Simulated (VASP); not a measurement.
# Mg (P6_3/mmc) in VASP: notebook

Mg is run at these levels: HSE06; tasks: relaxation of shape and atoms at fixed volume, single point.

Program: VASP 6.6.1. These are calculated values, not measurements. Logs are shortened: lines on timing, memory, paths and dates and some standing lists are left out, and cuts for length are marked.

## Step 1: The cell of the first run

It takes space group P6_3/mmc (No. 194, hexagonal). Conventional cell: a = 3.181 Å, b = 3.181 Å, c = 5.224 Å, α = 90.00°, β = 90.00°, γ = 120.00°. Within 4.2 Å of Mg (site symmetry -6m2) lie 12 Mg at 3.18 to 3.19 Å.

## Step 2: Relaxation of shape and atoms at fixed volume, HSE06 (22.89 Å³/atom)

File POSCAR:

```
Mg
1.0
    3.1809880352      0.0000000000      0.0000000000
   -1.5904940176      2.7548164477      0.0000000000
    0.0000000000      0.0000000000      5.2239966483
Mg
2
Direct
    0.3333333333      0.6666666667      0.7500000000
    0.6666666667      0.3333333333      0.2500000000
```

File INCAR.step1:

```
SYSTEM = Mg
PREC = Accurate
ENCUT = 600
EDIFF = 1E-5
ISMEAR = 0
SIGMA = 0.05
LREAL = .False.
LASPH = .True.
NELM = 100
ALGO = Normal
LWAVE = .True.
LCHARG = .False.
GGA = PE
NBANDS = 9
```

File INCAR.step2:

```
SYSTEM = Mg
PREC = Accurate
ENCUT = 600
EDIFF = 1E-6
ISMEAR = 0
SIGMA = 0.05
LREAL = .False.
LASPH = .True.
NELM = 100
ALGO = Normal
ISIF = 4
LWAVE = .False.
LCHARG = .False.
GGA = PE
LHFCALC = .True.
HFSCREEN = 0.2079
PRECFOCK = Normal
IBRION = 2
NSW = 60
EDIFFG = -0.01
ISTART = 1
```

File KPOINTS:

```
Automatic mesh
0
Gamma
  8 8 4
  0 0 0
```

Potentials or basis: VASP PAW PBE potentials, release 64 (Mg).

Launch:

```
$ cat potpaw_PBE.64/Mg/POTCAR > POTCAR
$ cp INCAR.step1 INCAR
$ mpirun -np 1 vasp_std > vasp.out
$ cp INCAR.step2 INCAR
$ mpirun -np 1 vasp_std > vasp.out
```

OUTCAR:

```text
SYSTEM = Mg
   PREC = Accurate
   ENCUT = 600
   EDIFF = 1E-6
   ISMEAR = 0
   LREAL = .False.
   LASPH = .True.
   NELM = 100
   ISIF = 4
   GGA = PE
   LHFCALC = .True.
   HFSCREEN = 0.2079
   PRECFOCK = Normal
   IBRION = 2
   NSW = 60
   EDIFFG = -0.01
   ISTART = 1

 ion  position               nearest neighbor table
   1  0.333  0.667  0.750-   2 3.19   2 3.19   2 3.19   2 3.19   2 3.19   2 3.19
   2  0.667  0.333  0.250-   1 3.19   1 3.19   1 3.19   1 3.19   1 3.19   1 3.19

  LATTYP: Found a hexagonal cell.
 ALAT       =     3.1809880352
 C/A-ratio  =     1.6422559879

  Lattice vectors:

 A1 = (   3.1809880352,   0.0000000000,   0.0000000000)
 A2 = (  -1.5904940176,   2.7548164477,   0.0000000000)
 A3 = (   0.0000000000,   0.0000000000,   5.2239966483)

Analysis of symmetry for initial positions (statically):
=====================================================================
 Subroutine PRICEL returns:
 Original cell was already a primitive cell.

 Routine SETGRP: Setting up the symmetry group for a
 hexagonal supercell.

 Subroutine GETGRP returns: Found 24 space group operations
 (whereof 12 operations were pure point group operations)
 out of a pool of 24 trial point group operations.

The static configuration has the point symmetry D_3d.
 The point group associated with its full space group is D_6h.

Analysis of symmetry for dynamics (positions and initial velocities):
=====================================================================
 Subroutine PRICEL returns:
 Original cell was already a primitive cell.

 Routine SETGRP: Setting up the symmetry group for a
 hexagonal supercell.

 Subroutine GETGRP returns: Found 24 space group operations
 (whereof 12 operations were pure point group operations)
 out of a pool of 24 trial point group operations.

The dynamic configuration has the point symmetry D_3d.
 The point group associated with its full space group is D_6h.

 Subroutine INISYM returns: Found 24 space group operations
 (whereof 12 operations are pure point group operations),
 and found     1 'primitive' translations

----------------------------------------------------------------------------------------

                                     Primitive cell

  volume of cell :      45.7781

  direct lattice vectors                    reciprocal lattice vectors
     3.180988035  0.000000000  0.000000000     0.314367734  0.181500296  0.000000000
    -1.590494018  2.754816448  0.000000000     0.000000000  0.363000592  0.000000000
     0.000000000  0.000000000  5.223996648     0.000000000  0.000000000  0.191424319

  length of vectors
     3.180988035  3.180988035  5.223996648     0.363000592  0.363000592  0.191424319

  position of ions in fractional coordinates (direct lattice)
     0.333333333  0.666666667  0.750000000
     0.666666667  0.333333333  0.250000000

  ion indices of the primitive-cell ions
   primitive index   ion index
                 1           1
                 2           2

----------------------------------------------------------------------------------------

 KPOINTS: Automatic mesh

Automatic generation of k-mesh.
 Grid dimensions read from file:
 generate k-points for:    8    8    4

 Generating k-lattice:

  Cartesian coordinates                     Fractional coordinates (reciprocal lattice)
     0.039295967  0.022687537  0.000000000     0.125000000  0.000000000  0.000000000
     0.000000000  0.045375074  0.000000000     0.000000000  0.125000000  0.000000000
     0.000000000  0.000000000  0.047856080     0.000000000  0.000000000  0.250000000

  Length of vectors
     0.045375074  0.045375074  0.047856080

  Shift w.r.t. Gamma in fractional coordinates (k-lattice)
     0.000000000  0.000000000  0.000000000

 Subroutine IBZKPT returns following result:
 ===========================================

 Found     30 irreducible k-points:

 Following reciprocal coordinates:
            Coordinates               Weight
  0.000000  0.000000  0.000000      1.000000
  0.125000 -0.000000  0.000000      6.000000
  0.250000 -0.000000  0.000000      6.000000
  0.375000  0.000000  0.000000      6.000000
  0.500000 -0.000000  0.000000      3.000000
  0.125000  0.125000  0.000000      6.000000
[... 16 lines left out ...]
  0.250000 -0.000000  0.500000      6.000000
  0.375000  0.000000  0.500000      6.000000
 [... further k-points ...]
   k-points           NKPTS =     30   k-points in BZ     NKDIM =    256   number of bands    NBANDS=      6
   number of dos      NEDOS =    301   number of ions     NIONS =      2
   total plane-waves  NPLWV =  32928
   dimension x,y,z NGX =    28 NGY =   28 NGZ =   42
   dimension x,y,z NGXF=    56 NGYF=   56 NGZF=   84
   ions per type =               2
   NGX,Y,Z   is equivalent  to a cutoff of  14.63, 14.63, 13.37 a.u.
   NGXF,Y,Z  is equivalent  to a cutoff of  29.27, 29.27, 26.73 a.u.
 SYSTEM =  Mg
   PREC   = accura    normal or accurate (medium, high low for compatibility)
   ISTART =      1    job   : 0-new  1-cont  2-samecut
   ICHARG =      0    charge: 1-file 2-atom 10-const
   ISPIN  =      1    spin polarized calculation?
   LNONCOLLINEAR =      F non collinear calculations
   LSORBIT =      F    spin-orbit coupling
   LASPH  =      T    aspherical Exc in radial PAW
   ENCUT  =  600.0 eV  44.10 Ry    6.64 a.u.   6.35  6.35 10.43*2*pi/ulx,y,z
   NELM   =    100;   NELMIN=  2; NELMDL=  0     # of ELM steps
   EDIFF  = 0.1E-05   stopping-criterion for ELM
   LREAL  =      F    real-space projection
   EDIFFG = -.1E-01   stopping-criterion for IOM
   NSW    =     60    number of steps for IOM
   IBRION =      2    ionic relax: 0-MD 1-quasi-New 2-CG
   NFREE  =      1    steps in history (QN), initial steepest desc. (CG)
   ISIF   =      4    stress and relaxation
   ISYM   =      3    0-nonsym 1-usesym 2-fastsym
   POTIM  = 0.5000    time-step for ionic-motion
   TEBEG  =    0.0;   TEEND  =   0.0 temperature during run
   PSTRESS=    0.0 pullay stress
   NELECT =       4.0000    total number of electrons
   NUPDOWN=      -1.0000    fix difference up-down
   EMIN   =  10.00;   EMAX   =-10.00  energy-range for DOS
   EFERMI =   0.00;   METHOD = LEGACY
   ISMEAR =     0;   SIGMA  =   0.05  broadening in eV -4-tet -1-fermi 0-gaus
   EFERMI_NEDOS =   21; number of points for ismear=-14 and -15
   IALGO  =     38    algorithm
   IMIX   =      1    mixing-type and parameters
     AMIX     =   0.40;   BMIX     =  1.00
     AMIX_MAG =   1.60;   BMIX_MAG =  1.00
  volume/ion in A,a.u.               =      22.89       154.46
  Fermi-wavevector in a.u.,A,eV,Ry     =   0.726455  1.372802  7.180304  0.527737
  Thomas-Fermi vector in A             =   1.817433
   LORBIT       =      0    0 simple, 1 ext, 2 COOP (PROOUT), +10 PAW based schemes
   GGA     = PE    functional components
   LHFCALC =     T    Hartree Fock is set to
   PRECFOCK=normal    Normal, Fast or Accurate (Low or Medium for compatibility)
   ENCUT4O =  -1.0   cutoff for four orbital integrals eV
   NKREDX  =     1    reduce k-point grid by
   NKREDY  =     1    reduce k-point grid by
   NKREDZ  =     1    reduce k-point grid by
   AEXX    =    0.2500 exact exchange contribution
   HFSCREEN=    0.2079 screening length (either q_TF or 0.3 A-1)
   HFSCREENC=   0.2079 screening length for correlation (either q_TF or 0.3 A-1)
   ENCUTFOCK=  -1.0 apply spherical cutoff to Coloumb kernel
   IVDW    =     0    specifies the selected vdW correction
   LEPSILON=     F    determine dielectric tensor
   LRPA    =     F    only Hartree local field effects (RPA)
 conjugate gradient relaxation of ions
 non-spin polarized calculation
 Gauss-broadening in eV      SIGMA  =   0.05
  energy-cutoff  :      600.00
  volume of cell :       45.78
 maximum number of plane-waves:      1550
 NGX is ok and might be reduce to    28

 number of electron       4.0000000 magnetization

 Free energy of the ion-electron system (eV)
  ---------------------------------------------------
  ext. energy  EPLUGINS =         0.00000000
  ---------------------------------------------------
  free energy    TOTEN  =        -3.08396026 eV

  energy without entropy =       -3.08354619  energy(sigma->0) =       -3.08375322

 E-fermi :   2.4933     XC(G=0):  -7.0928

 val. band max:        2.4590868756   @ k =   0.2500  -0.0000   0.0000
 cond. band min:       2.9407159864   @ k =   0.2500   0.1250   0.0000
 fundamental gap:      0.4816291108
 Fermi energy:         2.4932903998

 k-point     1 :       0.0000    0.0000    0.0000
  band No.  band energies     occupation
      1      -5.3959      2.00000
      2       0.6196      2.00000
      3       1.1212      2.00000
      4      14.5160      0.00000
      5      14.5160      0.00000
      6      14.6996      0.00000

 k-point     2 :       0.1250   -0.0000    0.0000
  band No.  band energies     occupation
      1      -5.0399      2.00000
      2       0.9549      2.00000
      3       1.4676      2.00000
      4      10.8138      0.00000
      5      12.7384      0.00000
      6      13.4577      0.00000

 k-point     3 :       0.2500   -0.0000    0.0000
  band No.  band energies     occupation
      1      -3.9741      2.00000
      2       1.9548      2.00000
      3       2.4591      1.66667
      4       6.9850      0.00000
      5      11.3905      0.00000
      6      11.3935      0.00000

 k-point     4 :       0.3750    0.0000    0.0000
  band No.  band energies     occupation
      1      -2.2070      2.00000
      2       2.9700      0.00000
      3       3.5897      0.00000
      4       4.6180      0.00000
      5       8.6061      0.00000
      6       8.9675      0.00000

 k-point     5 :       0.5000   -0.0000    0.0000
  band No.  band energies     occupation
      1       0.2004      2.00000
      2       0.2388      2.00000
      3       5.6489      0.00000
      4       5.9985      0.00000
      5       6.2704      0.00000
      6       6.7216      0.00000

 k-point     6 :       0.1250    0.1250    0.0000
  band No.  band energies     occupation
      1      -4.3290      2.00000
      2       1.6228      2.00000
      3       2.1405      2.00000
      4       8.8611      0.00000
      5       9.2715      0.00000
      6      13.6387      0.00000

 k-point     7 :       0.2500    0.1250    0.0000
  band No.  band energies     occupation
      1      -2.9124      2.00000
      2       2.9407      0.00000
      3       3.3106      0.00000
      4       5.5136      0.00000
      5       7.8465      0.00000
      6      10.3966      0.00000

 k-point     8 :       0.3750    0.1250    0.0000
  band No.  band energies     occupation
      1      -0.8104      2.00000
      2       1.8751      2.00000
      3       4.8633      0.00000
      4       5.4688      0.00000
      5       6.9738      0.00000
      6       7.3857      0.00000
[... 91 lines left out ...]
 k-point    19 :       0.2500    0.2500    0.2500
  band No.  band energies     occupation
      1      -0.7715      2.00000
      2       2.1787      2.00000
      3       4.5215      0.00000
      4       4.7639      0.00000
      5       7.1938      0.00000
      6       7.6795      0.00000

 k-point    20 :       0.3750    0.2500    0.2500
  band No.  band energies     occupation
      1       1.5673      2.00000
      2       1.6023      2.00000
      3       3.8568      0.00000
      4       4.6324      0.00000
      5       5.2628      0.00000
      6       7.2209      0.00000

 k-point    21 :       0.0000    0.0000    0.5000
  band No.  band energies     occupation
      1      -3.8143      2.00000
      2      -3.8143      2.00000
      3       8.0315      0.00000
      4       8.0315      0.00000
      5      15.2775      0.00000
      6      15.2775      0.00000

 k-point    22 :       0.1250   -0.0000    0.5000
  band No.  band energies     occupation
      1      -3.4587      2.00000
      2      -3.4587      2.00000
      3       8.2930      0.00000
      4       8.2930      0.00000
      5      12.0673      0.00000
      6      12.0673      0.00000

 k-point    23 :       0.2500   -0.0000    0.5000
  band No.  band energies     occupation
      1      -2.3962      2.00000
      2      -2.3962      2.00000
      3       8.0005      0.00000
      4       8.0005      0.00000
      5       9.4414      0.00000
      6       9.4414      0.00000

 k-point    24 :       0.3750    0.0000    0.5000
  band No.  band energies     occupation
      1      -0.6516      2.00000
      2      -0.6516      2.00000
      3       4.7840      0.00000
      4       4.7840      0.00000
      5      10.5147      0.00000
      6      10.5147      0.00000

 [... further k-points ...]
[... 5 lines left out ...]
  --------------------------------------------------------------------------------------
  -------------------------------------------------------------------------------------
  Total       -0.0550249     -0.0550249     -0.0668744     -0.0000000     -0.0000000     -0.0000000
  in kB       -1.9258061     -1.9258061     -2.3405227     -0.0000000     -0.0000000     -0.0000000
  external PRESSURE =      -2.0640450 kB  Pullay stress =       0.0000000 kB

 VOLUME and BASIS-vectors are now :
 -----------------------------------------------------------------------------
  energy-cutoff  :      600.00
  volume of cell :       45.78
      direct lattice vectors                 reciprocal lattice vectors
     3.180988035  0.000000000  0.000000000     0.314367734  0.181500296  0.000000000
    -1.590494018  2.754816448  0.000000000     0.000000000  0.363000592  0.000000000
     0.000000000  0.000000000  5.223996648     0.000000000  0.000000000  0.191424319

 POSITION                                       TOTAL-FORCE (eV/Angst)
 -----------------------------------------------------------------------------------
     -0.00000      1.83654      3.91800        -0.000000     -0.000000     -0.000000
      1.59049      0.91827      1.30600         0.000000      0.000000      0.000000
 -----------------------------------------------------------------------------------
    total drift:                                0.000000     -0.000000     -0.000000

  FREE ENERGIE OF THE ION-ELECTRON SYSTEM (eV)
  ---------------------------------------------------
  free  energy   TOTEN  =        -3.0839602616 eV

  energy  without entropy=       -3.0835461879  energy(sigma->0) =       -3.08375322

 reached required accuracy - stopping structural energy minimisation
```

Run time: 5 min. Hardware: 1 thread of Intel Xeon Platinum 8559C (Emerald Rapids), shared host; peak memory 0.3 GiB.

What came out:

```yaml
Free_energy: -3.0840 eV
Pressure_after_relaxing: -0.2 GPa
Band_gap_on_the_k_mesh: zero (bands 2 and 3 overlap by 2.65 eV)
```

Final structure:
```cif
data_structure
_symmetry_space_group_name_H-M 'P 1'
_symmetry_Int_Tables_number 1
_cell_length_a 3.1810
_cell_length_b 3.1810
_cell_length_c 5.2240
_cell_angle_alpha 90.000
_cell_angle_beta 90.000
_cell_angle_gamma 120.000
_cell_volume 45.78
loop_
_atom_site_label
_atom_site_type_symbol
_atom_site_fract_x
_atom_site_fract_y
_atom_site_fract_z
_atom_site_occupancy
Mg1 Mg 0.33333 0.66667 0.75000 1
Mg2 Mg 0.66667 0.33333 0.25000 1
```

Caveat: the PAW data sets were made with another functional, which shifts forces and pressure a little.

(Continued in part 2 of 2.)

The gap in the log of VASP goes by the Fermi energy; the results here count the filled bands.